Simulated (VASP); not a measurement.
**TaN: single point with PBE**

System: TaN, a slab with vacuum.

```
Ta N
1.0
     3.12281    0.00000    0.00000
     0.00000    3.12281    0.00000
     0.00000    0.00000   21.85831
Ta N
3 3
Cartesian
  0.0000 0.0000 6.0000
  1.5614 1.5614 8.1225
  3.1228 3.1228 10.6285
  1.5614 1.5614 6.0000
  0.0000 3.1228 8.2840
  1.5614 1.5614 10.3450
```

| Item | Value |
| --- | --- |
| Program | VASP 6.6.1 |
| Task | single point |
| Functional | PBE |
| Potentials or basis | VASP PAW PBE potentials, release 64 (Ta_pv, N) |
| Cutoff | 520 eV |
| k mesh | 12 × 12 × 1 |
| Occupations | methfessel-paxton, width 0.1 eV |
| Spin | no spin polarisation |
| Dipole correction | yes |
| Further INCAR settings | ALGO = Normal; EDIFF = 1e-06; NBANDS = 33; NELMDL = -8 |

- Largest force: 2.636 eV/Å
- Band gap on the k mesh: zero (bands 24 and 25 overlap by 2.08 eV)

Forces on the atoms (eV/Å):
```
Ta   0.000  0.000  1.934
Ta   0.000  0.000  0.439
Ta   0.000  0.000 -2.230
N    0.000  0.000 -2.636
N    0.000  0.000  0.528
N    0.000  0.000  1.965
```

Levels at points of the mesh, in eV from the Fermi level:
| k point | band 21 | band 22 | band 23 | band 24 | band 25 | band 26 | band 27 | band 28 |
| --- | --- | --- | --- | --- | --- | --- | --- | --- |
| (0.00, 0.00, 0.00) | -3.12 | -3.01 | -3.01 | -2.26 | -0.98 | -0.06 | -0.06 | 0.48 |
| (0.50, 0.00, 0.00) | -5.19 | 0.41 | 0.68 | 1.10 | 1.24 | 1.54 | 1.56 | 1.82 |
| (0.50, 0.50, 0.00) | -3.41 | -2.49 | -2.49 | -0.47 | -0.47 | 1.28 | 2.12 | 2.12 |

Run time: 11 min on 1 thread of Intel Xeon 8259CL, with other jobs on the host, peak memory 0.4 GiB.

Caveat: spin-orbit coupling is left out, which moves the levels of the heavy elements.
